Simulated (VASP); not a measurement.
Here is a VASP 6.6.1 calculation.

POSCAR

```
AgRh
1.0
    2.7959833597      0.0000000000      0.0000000000
   -1.3979916799      2.4213926181      0.0000000000
    0.0000000000      0.0000000000      4.8404479744
Ag Rh
1 1
Direct
    0.0000000000      0.0000000000      0.5000000000
    0.6666666667      0.3333333333      0.0000000000
```

INCAR.step1

```
PREC = Accurate ; ENCUT = 520
EDIFF = 1E-5 ; ISMEAR = -1
SIGMA = 0.05 ; LREAL = F
LASPH = T ; NELM = 80
ALGO = Normal ; ISIF = 2
LWAVE = T ; LCHARG = F
NBANDS = 20 ; GGA = PE
```

Contents of INCAR.step2:

```
PREC = Accurate ; ENCUT = 520
EDIFF = 1E-6 ; ISMEAR = -1
SIGMA = 0.05 ; LREAL = F
LASPH = T ; NELM = 80
ALGO = Normal ; ISIF = 2
LWAVE = F ; LCHARG = F
GGA = PE ; LHFCALC = T
AEXX = 0.25 ; PRECFOCK = Normal
NBANDS = 20 ; ISTART = 1
```

KPOINTS

```
Automatic mesh
0
Gamma
  6 6 4
```

Potentials or basis: VASP PAW PBE potentials, release 64 (Ag, Rh_pv).

Launch:

```bash
$ cat potpaw_PBE.64/Ag/POTCAR potpaw_PBE.64/Rh_pv/POTCAR > POTCAR
$ cp INCAR.step1 INCAR
$ mpirun -np 1 vasp_std > vasp.out
$ cp INCAR.step2 INCAR
$ mpirun -np 1 vasp_std > vasp.out
```

(1) Predict the pressure.

(2) What does it give for the band gap on the k mesh?

Results:

(1) -9.0 GPa.

(2) zero (bands 13 and 14 overlap by 2.70 eV).

Caveat: the k points lie up to 0.43 Å⁻¹ apart, too coarse for converged energies and pressures of a metal; the PAW data sets were made with another functional, which shifts forces and pressure a little.

Timing: the PBE0 single point behind this (2 atoms in its input) took 42 min on one MPI rank of Intel Xeon 6975P-C (Granite Rapids). The host was shared, so the time is rough.
